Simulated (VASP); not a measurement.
# Ga36N35 (a cell with a defect) in VASP: notebook

Runs on Ga36N35 (a cell with a defect). Level: PBE. Tasks: single point, relaxation of the atoms.

All numbers are computed with VASP 6.6.1; they aren't measurements. Logs are shortened: lines on timing, memory, paths and dates and some standing lists are left out, and cuts for length are marked.

## Step 1: The cell of the first run

The cell holds a defect, 71 atoms: a = 9.655 Å, b = 9.655 Å, c = 10.486 Å, α = 90.00°, β = 90.00°, γ = 120.00°.

## Step 2: Single point, PBE, collinear spin (atoms taken out, then relaxed in part)

File INCAR:

```
SYSTEM = Ga36N35
ALGO = Normal
EDIFF = 1E-6
ENCUT = 520
GGA = PE
ISIF = 2
ISMEAR = 0
ISPIN = 2
LASPH = .TRUE.
LCHARG = .FALSE.
LORBIT = 11
LREAL = Auto
LUSENCCL = .FALSE.
LWAVE = .FALSE.
MAGMOM = 0.25 0 0 0 0 0 0 0 0 0 0 0 0 0 0 0 0 0 0.25 0 0 0 0.25 0 0 0 0 0 0.25 0 0 0 0 0 0 0 0 0 0 0 0 0 0 0 0 0 0 0 0 0 0 0 0 0 0 0 0 0 0 0 0 0 0 0 0 0 0 0 0 0 0
NBANDS = 366
NELM = 150
PREC = Accurate
SIGMA = 0.01
```

File KPOINTS:

```
k-points
0
G
  1 1 1
  0 0 0
```

File POSCAR:

```
Ga36N35
1.0
    4.8275562240     -8.3615726561      0.0000000000
    4.8275562238      8.3615726562      0.0000000000
    0.0000000000      0.0000000000     10.4863368189
Ga N
36 35
Direct
    0.7777777778      0.2222222222      0.2403094545
    0.7777777778      0.2222222222      0.7509607992
    0.4439975979      0.2230416105      0.2490873428
    0.4444116662      0.2228364334      0.7498277101
    0.1123773460      0.2230416105      0.2490873428
    0.1117581006      0.2228364334      0.7498277101
    0.7769583895      0.5560024021      0.2490873428
    0.7771635666      0.5555883338      0.7498277101
    0.4444444444      0.5555555556      0.2491342125
    0.4444444444      0.5555555556      0.7504175088
    0.1123773460      0.5560024021      0.2490873428
    0.1117581006      0.5555883338      0.7498277101
    0.7769583895      0.8876226540      0.2490873428
    0.7771635666      0.8882418994      0.7498277101
    0.4439975979      0.8876226540      0.2490873428
    0.4444116662      0.8882418994      0.7498277101
    0.1111111111      0.8888888889      0.2492328588
    0.1111111111      0.8888888889      0.7504573040
    0.5534734068      0.1100700367      0.5006778420
    0.5551112124      0.1108889395      0.9988012810
    0.2216022720      0.1098712107      0.5008374959
    0.2220926949      0.1108520566      0.9994392994
    0.8899299633      0.1100700367      0.5006778420
    0.8891110605      0.1108889395      0.9988012810
    0.5549932643      0.4450067357      0.5007959291
    0.5555510561      0.4444489439      0.9994690273
    0.2233468047      0.4450067357      0.5007959291
    0.2222312211      0.4444489439      0.9994690273
    0.8899299633      0.4465265932      0.5006778420
    0.8891110605      0.4448887876      0.9988012810
    0.5549932643      0.7766531953      0.5007959291
    0.5555510561      0.7777687789      0.9994690273
    0.2216022720      0.7783977280      0.5008374959
    0.2220926949      0.7779073051      0.9994392994
    0.8901287893      0.7783977280      0.5008374959
    0.8891479434      0.7779073051      0.9994392994
    0.7777777778      0.2222222222      0.9388636692
    0.4458259291      0.2226699820      0.4377483729
    0.4446937885      0.2218023156      0.9378991038
    0.1101773863      0.2226699820      0.4377483729
    0.1104418604      0.2218023156      0.9378991038
    0.7773300180      0.5541740709      0.4377483729
    0.7781976844      0.5553062115      0.9378991038
    0.4444444444      0.5555555556      0.4375771112
    0.4444444444      0.5555555556      0.9380616614
    0.1101773863      0.5541740709      0.4377483729
    0.1104418604      0.5553062115      0.9378991038
    0.7773300180      0.8898226137      0.4377483729
    0.7781976844      0.8895581396      0.9378991038
    0.4458259291      0.8898226137      0.4377483729
    0.4446937885      0.8895581396      0.9378991038
    0.1111111111      0.8888888889      0.4376063456
    0.1111111111      0.8888888889      0.9380615071
    0.5557212064      0.1111939365      0.1892981749
    0.5565730873      0.1116198770      0.6870382367
    0.2222863907      0.1112394481      0.1878661415
    0.2222366716      0.1111400099      0.6880164765
    0.8888060635      0.1111939365      0.1892981749
    0.8883801230      0.1116198770      0.6870382367
    0.5555898511      0.4444101489      0.1877041978
    0.5554939285      0.4445060715      0.6880591718
    0.2221536311      0.4444101489      0.1877041978
    0.2223454764      0.4445060715      0.6880591718
    0.8888060635      0.4442787936      0.1892981749
    0.8883801230      0.4434269127      0.6870382367
    0.5555898511      0.7778463689      0.1877041978
    0.5554939285      0.7776545236      0.6880591718
    0.2222863907      0.7777136093      0.1878661415
    0.2222366716      0.7777633284      0.6880164765
    0.8887605519      0.7777136093      0.1878661415
    0.8888599901      0.7777633284      0.6880164765
```

Potentials or basis: VASP PAW PBE potentials, release 64 (Ga_d, N).

The run is started by

```
$ cat potpaw_PBE.64/Ga_d/POTCAR potpaw_PBE.64/N/POTCAR > POTCAR
$ mpirun -np 1 vasp_gam > vasp.out
```

OUTCAR:

```text
SYSTEM = Ga36N35
   EDIFF = 1E-6
   ENCUT = 520
   GGA = PE
   ISIF = 2
   ISMEAR = 0
   ISPIN = 2
   LASPH = .TRUE.
   LORBIT = 11
   LREAL = Auto
   NELM = 150
   PREC = Accurate

 ion  position               nearest neighbor table
   1  0.778  0.222  0.240-  58 1.93  64 1.93  54 1.93
   2  0.778  0.222  0.751-  59 1.97  65 1.97  55 1.97  37 1.97
   3  0.444  0.223  0.249-  60 1.96  56 1.96  54 1.97  38 1.98
   4  0.444  0.223  0.750-  61 1.96  57 1.97  39 1.97  55 1.98
   5  0.112  0.223  0.249-  62 1.96  56 1.96  58 1.97  40 1.98
   6  0.112  0.223  0.750-  63 1.96  57 1.97  41 1.97  59 1.98
   7  0.777  0.556  0.249-  60 1.96  70 1.96  64 1.97  42 1.98
[... 9 lines left out ...]
  17  0.111  0.889  0.249-  68 1.97  56 1.97  70 1.97  52 1.98
[... 52 lines left out ...]
  70  0.889  0.778  0.188-  13 1.96   7 1.96  17 1.97  36 1.98
  71  0.889  0.778  0.688-  35 1.96  14 1.97   8 1.97  18 1.97

  LATTYP: Found a hexagonal cell.
 ALAT       =     9.6551124478
 C/A-ratio  =     1.0860916303

  Lattice vectors:

 A1 = (   4.8275562240,  -8.3615726561,   0.0000000000)
 A2 = (   4.8275562238,   8.3615726562,   0.0000000000)
 A3 = (   0.0000000000,   0.0000000000,  10.4863368189)

Analysis of symmetry for initial positions (statically):
=====================================================================
 Subroutine PRICEL returns:
 Original cell was already a primitive cell.

 Routine SETGRP: Setting up the symmetry group for a
 hexagonal supercell.

 Subroutine GETGRP returns: Found  6 space group operations
 (whereof  2 operations were pure point group operations)
 out of a pool of 24 trial point group operations.

The static configuration has the point symmetry C_1h.
 The point group associated with its full space group is C_3v.

Analysis of symmetry for dynamics (positions and initial velocities):
=====================================================================
 Subroutine PRICEL returns:
 Original cell was already a primitive cell.

 Routine SETGRP: Setting up the symmetry group for a
 hexagonal supercell.

 Subroutine GETGRP returns: Found  6 space group operations
 (whereof  2 operations were pure point group operations)
 out of a pool of 24 trial point group operations.

The dynamic configuration has the point symmetry C_1h.
 The point group associated with its full space group is C_3v.

Analysis of structural, dynamic, and magnetic symmetry:
=====================================================================
 Subroutine PRICEL returns:
 Original cell was already a primitive cell.

 Routine SETGRP: Setting up the symmetry group for a
 hexagonal supercell.

 Subroutine GETGRP returns: Found  6 space group operations
 (whereof  2 operations were pure point group operations)
 out of a pool of 24 trial point group operations.

The overall configuration has the point symmetry C_1h.
 The point group associated with its full space group is C_3v.

 Subroutine INISYM returns: Found  6 space group operations
 (whereof  2 operations are pure point group operations),
 and found     1 'primitive' translations

----------------------------------------------------------------------------------------

                                     Primitive cell

  volume of cell :     846.5821

  direct lattice vectors                    reciprocal lattice vectors
     4.827556224 -8.361572656  0.000000000     0.103572072 -0.059797364  0.000000000
     4.827556224  8.361572656  0.000000000     0.103572072  0.059797364 -0.000000000
     0.000000000  0.000000000 10.486336819    -0.000000000  0.000000000  0.095362186
[... 197 lines left out ...]
   NELM   =    150;   NELMIN=  2; NELMDL= -5     # of ELM steps
   EDIFF  = 0.1E-05   stopping-criterion for ELM
   LREAL  =      T    real-space projection
   EDIFFG = 0.1E-04   stopping-criterion for IOM
   NSW    =      0    number of steps for IOM
   IBRION =     -1    ionic relax: 0-MD 1-quasi-New 2-CG
   NFREE  =      0    steps in history (QN), initial steepest desc. (CG)
   ISIF   =      2    stress and relaxation
   ISYM   =      2    0-nonsym 1-usesym 2-fastsym
   POTIM  = 0.5000    time-step for ionic-motion
   TEBEG  =    0.0;   TEEND  =   0.0 temperature during run
   PSTRESS=    0.0 pullay stress
   NELECT =     643.0000    total number of electrons
   NUPDOWN=      -1.0000    fix difference up-down
   EMIN   =  10.00;   EMAX   =-10.00  energy-range for DOS
   EFERMI =   0.00;   METHOD = LEGACY
   ISMEAR =     0;   SIGMA  =   0.01  broadening in eV -4-tet -1-fermi 0-gaus
   EFERMI_NEDOS =   21; number of points for ismear=-14 and -15
   IALGO  =     38    algorithm
   IMIX   =      4    mixing-type and parameters
     AMIX     =   0.40;   BMIX     =  1.00
     AMIX_MAG =   1.60;   BMIX_MAG =  1.00
  volume/ion in A,a.u.               =      11.92        80.47
  Fermi-wavevector in a.u.,A,eV,Ry     =   1.493673  2.822632 30.355390  2.231058
  Thomas-Fermi vector in A             =   2.606043
   LORBIT       =     11    0 simple, 1 ext, 2 COOP (PROOUT), +10 PAW based schemes
   GGA     = PE    functional components
   LHFCALC =     F    Hartree Fock is set to
   AEXX    =    0.0000 exact exchange contribution
   IVDW    =     0    specifies the selected vdW correction
   LEPSILON=     F    determine dielectric tensor
   LRPA    =     F    only Hartree local field effects (RPA)
 spin polarized calculation
 Gauss-broadening in eV      SIGMA  =   0.01
  energy-cutoff  :      520.00
  volume of cell :      846.58
 maximum number of plane-waves:     11405
 NGX is ok and might be reduce to    70

 number of electron     642.9999437 magnetization       0.2957490

 number of electron     642.9999421 magnetization      -1.0005570

 Free energy of the ion-electron system (eV)
  ---------------------------------------------------
  ext. energy  EPLUGINS =         0.00000000
  ---------------------------------------------------
  free energy    TOTEN  =      -421.96253256 eV

  energy without entropy =     -421.96253032  energy(sigma->0) =     -421.96253144

 E-fermi :   7.0184     XC(G=0): -11.4627

 val. band max:        6.9903855070   @ k =   0.0000   0.0000   0.0000
 cond. band min:       7.0463511352   @ k =   0.0000   0.0000   0.0000
 fundamental gap:      0.0559656282
 Fermi energy:         7.0183683214

 spin component 1

 k-point     1 :       0.0000    0.0000    0.0000
  band No.  band energies     occupation
      1     -10.7264      1.00000
      2     -10.2585      1.00000
      3     -10.2361      1.00000
      4     -10.1655      1.00000
      5     -10.1655      1.00000
      6     -10.1221      1.00000
[... 325 lines left out ...]
    332       9.7184      0.00000
    333       9.7328      0.00000
 Fermi energy:         7.0183683214

 spin component 2

 k-point     1 :       0.0000    0.0000    0.0000
  band No.  band energies     occupation
      1     -10.7442      1.00000
      2     -10.2746      1.00000
      3     -10.2492      1.00000
      4     -10.1776      1.00000
      5     -10.1776      1.00000
      6     -10.1326      1.00000
[... 325 lines left out ...]
    332       9.6789      0.00000
    333       9.6870      0.00000
 [bands above 333 left out]

------------------------ aborting loop because EDIFF is reached ----------------------------------------

  FORCE on cell =-STRESS in cart. coord.  units (eV):
  Direction    XX          YY          ZZ          XY          YZ          ZX
  --------------------------------------------------------------------------------------
  -------------------------------------------------------------------------------------
  Total        8.4460011      8.4460011      3.9311079     -0.0000000      0.0000000     -0.0000000
  in kB       15.9842627     15.9842627      7.4397174     -0.0000000      0.0000000     -0.0000000
  external PRESSURE =      13.1360810 kB  Pullay stress =       0.0000000 kB

 VOLUME and BASIS-vectors are now :
 -----------------------------------------------------------------------------
  energy-cutoff  :      520.00
  volume of cell :      846.58
      direct lattice vectors                 reciprocal lattice vectors
     4.827556224 -8.361572656  0.000000000     0.103572072 -0.059797364  0.000000000
     4.827556224  8.361572656  0.000000000     0.103572072  0.059797364 -0.000000000
     0.000000000  0.000000000 10.486336819    -0.000000000  0.000000000  0.095362186

 POSITION                                       TOTAL-FORCE (eV/Angst)
 -----------------------------------------------------------------------------------
      4.82756     -4.64532      2.51997         0.000000      0.000000     -0.002717
      4.82756     -4.64532      7.87483         0.000000      0.000000      0.003533
      3.22017     -1.84754      2.61201        -0.001637      0.004311     -0.001083
      3.22118     -1.85272      7.86295        -0.000655     -0.001087     -0.005106
      1.61925      0.92533      2.61201         0.002915     -0.003573     -0.001083
      1.61527      0.92879      7.86295        -0.001268     -0.000024     -0.005106
[... 63 lines left out ...]
      8.04500     -0.92853      1.97003         0.000540     -0.000312      0.003082
      8.04572     -0.92894      7.21477         0.000020     -0.000011     -0.001369
 -----------------------------------------------------------------------------------
    total drift:                               -0.000018      0.000005     -0.004457

  FREE ENERGIE OF THE ION-ELECTRON SYSTEM (eV)
  ---------------------------------------------------
  free  energy   TOTEN  =      -421.9625325614 eV

  energy  without entropy=     -421.9625303189  energy(sigma->0) =     -421.96253144

 total charge

# of ion       s       p       d       tot
------------------------------------------
    1        0.810   0.810  10.123  11.742
    2        0.782   0.862  10.166  11.810
    3        0.778   0.864  10.165  11.807
    4        0.779   0.860  10.162  11.801
    5        0.778   0.864  10.165  11.807
    6        0.779   0.860  10.162  11.801
[... 63 lines left out ...]
   70        1.223   2.513   0.000   3.737
   71        1.224   2.513   0.000   3.736
--------------------------------------------------
tot         71.047 118.554 365.651 555.252

 magnetization (x)

# of ion       s       p       d       tot
------------------------------------------
    1       -0.003  -0.003   0.000  -0.006
    2       -0.013  -0.000   0.000  -0.013
    3       -0.010  -0.000   0.000  -0.010
    4       -0.006   0.000   0.000  -0.006
    5       -0.010  -0.000   0.000  -0.010
    6       -0.006   0.000   0.000  -0.006
[... 63 lines left out ...]
   70       -0.010  -0.000   0.000  -0.011
   71       -0.010  -0.000   0.000  -0.010
--------------------------------------------------
tot         -0.555  -0.066   0.007  -0.615
```

Run time: 5.6 min. Hardware: 1 × NVIDIA H100 80GB with 1 thread of AMD EPYC 7R13 (Zen 3), shared host; peak memory 1.9 GiB.

What came out:

| Property | Result |
| --- | --- |
| Free energy | -421.9625 eV |
| Pressure | 1.3 GPa |
| Largest force | 0.016 eV/Å |
| Net moment | -1.00 μB per cell |
| Valence electrons inside the program's atomic spheres | Ga 11.74, 11.81, 11.80, 11.71, 11.79 (each value once); N 3.74, 3.72, 3.73 (each value once) |

Forces on the atoms (eV/Å):
```
Ga   0.000  0.000 -0.003
Ga   0.000  0.000  0.004
Ga  -0.002  0.004 -0.001
Ga  -0.001 -0.001 -0.005
Ga   0.003 -0.004 -0.001
Ga  -0.001  0.000 -0.005
Ga   0.002  0.004 -0.001
Ga   0.001 -0.001 -0.005
Ga   0.000  0.000  0.001
Ga   0.000  0.000 -0.004
Ga   0.005 -0.001 -0.001
Ga  -0.001  0.001 -0.005
Ga  -0.003 -0.004 -0.001
Ga   0.001  0.000 -0.005
Ga  -0.005 -0.001 -0.001
Ga   0.001  0.001 -0.005
Ga   0.000  0.000  0.007
Ga   0.000  0.000 -0.007
Ga   0.007 -0.004  0.002
Ga  -0.001  0.001 -0.010
Ga  -0.006 -0.004  0.003
Ga   0.001  0.000 -0.002
Ga   0.000  0.008  0.002
Ga   0.000 -0.002 -0.010
Ga   0.000  0.003  0.000
Ga   0.000  0.001 -0.001
Ga   0.002 -0.001  0.000
Ga   0.001 -0.001 -0.001
Ga  -0.007 -0.004  0.002
Ga   0.001  0.001 -0.010
Ga  -0.002 -0.001  0.000
Ga  -0.001 -0.001 -0.001
Ga   0.000  0.007  0.003
Ga   0.000 -0.001 -0.002
Ga   0.006 -0.004  0.003
Ga  -0.001  0.000 -0.002
N    0.000  0.000 -0.001
N    0.003  0.000 -0.004
N   -0.001 -0.002  0.002
N    0.002  0.003 -0.004
N   -0.002  0.000  0.002
N   -0.003  0.000 -0.004
N    0.001 -0.002  0.002
N    0.000  0.000 -0.001
N    0.000  0.000  0.004
N   -0.002 -0.003 -0.004
N   -0.001  0.001  0.002
N   -0.002  0.003 -0.004
N    0.002  0.000  0.002
N    0.002 -0.003 -0.004
N    0.001  0.001  0.002
N    0.000  0.000  0.000
N    0.000  0.000  0.006
N    0.000  0.000  0.016
N   -0.002  0.001  0.006
N   -0.001  0.000  0.003
N    0.000  0.000 -0.001
N    0.000  0.000  0.016
N    0.000 -0.003  0.006
N    0.000 -0.001  0.002
N    0.000  0.001 -0.002
N   -0.001  0.001  0.002
N    0.001  0.000 -0.002
N    0.000  0.000  0.016
N    0.002  0.001  0.006
N    0.001  0.001  0.002
N   -0.001  0.000 -0.002
N    0.000  0.001  0.003
N    0.000  0.000 -0.001
N    0.001  0.000  0.003
N    0.000  0.000 -0.001
```

Caveat: the k points lie up to 0.75 Å⁻¹ apart; the cell differs from its parent crystal (atoms taken out, then relaxed in part).

(Continued in part 2 of 3.)
